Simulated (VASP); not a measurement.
Runs of VASP 6.6.1 on Ti. The structure is that of space group Fm-3m (No. 225), or close to it. The cells are those of the table. This isn't the form of Ti at room conditions, which is hcp.

| task | level | potentials or basis | cell | cutoff (eV) | gap on the mesh (eV) | pressure (GPa) |
| --- | --- | --- | --- | --- | --- | --- |
| single point | PBEsol | VASP PAW PBE potentials, release 64 (Ti_sv) | a = 2.944 Å, angles 60.0°, 1 atom | 500 | none | -8.0 |
| electric field gradients | PBEsol | VASP PAW PBE potentials, release 64 (Ti_sv) | a = 2.944 Å, angles 60.0°, 1 atom | 400 | none | -8.6 |
| electric field gradients | LDA | VASP PAW LDA potentials, release 64 (Ti_sv) | a = 2.866 Å, angles 60.0°, 1 atom | 400 | none | (b) |
| single point | PBE | VASP PAW PBE potentials, release 64 (Ti_sv) | a = 2.866 Å, angles 60.0°, 1 atom | 500 | none | (a) |
| electric field gradients | PBE | VASP PAW PBE potentials, release 64 (Ti_sv) | a = 2.866 Å, angles 60.0°, 1 atom | 400 | none | 3.8 |
| single point | r2SCAN | VASP PAW PBE potentials, release 64 (Ti_sv) | a = 2.906 Å, angles 60.0°, 1 atom | 550 | none | 0.7 |

Alike in all rows: no spin polarisation; k mesh 14 × 14 × 14; smearing fermi-dirac 0.03 eV.

Q: Estimate the missing entries.

A: (a) 4.6; (b) -5.3.

Caveats: the cell stands under tension (at least some runs); the PAW data sets were made with another functional, which shifts forces and pressure a little (at least some runs); the cell stands under pressure (at least some runs).

A gap of «none» marks levels without a gap at the run's occupations.

Time and hardware: 6 timed runs behind this took 16 to 77 s of wall time each (median 18 s), on one MPI rank of Intel Xeon Platinum 8259CL (Skylake/Cascade Lake). For example: PBEsol single point, 17 s; PBE single point, 18 s; r2SCAN single point, 77 s. Launch command: `mpirun -np 1 vasp_std > vasp.out`. The times give a sense of scale, and aren't a controlled comparison. The hosts were shared with other jobs.
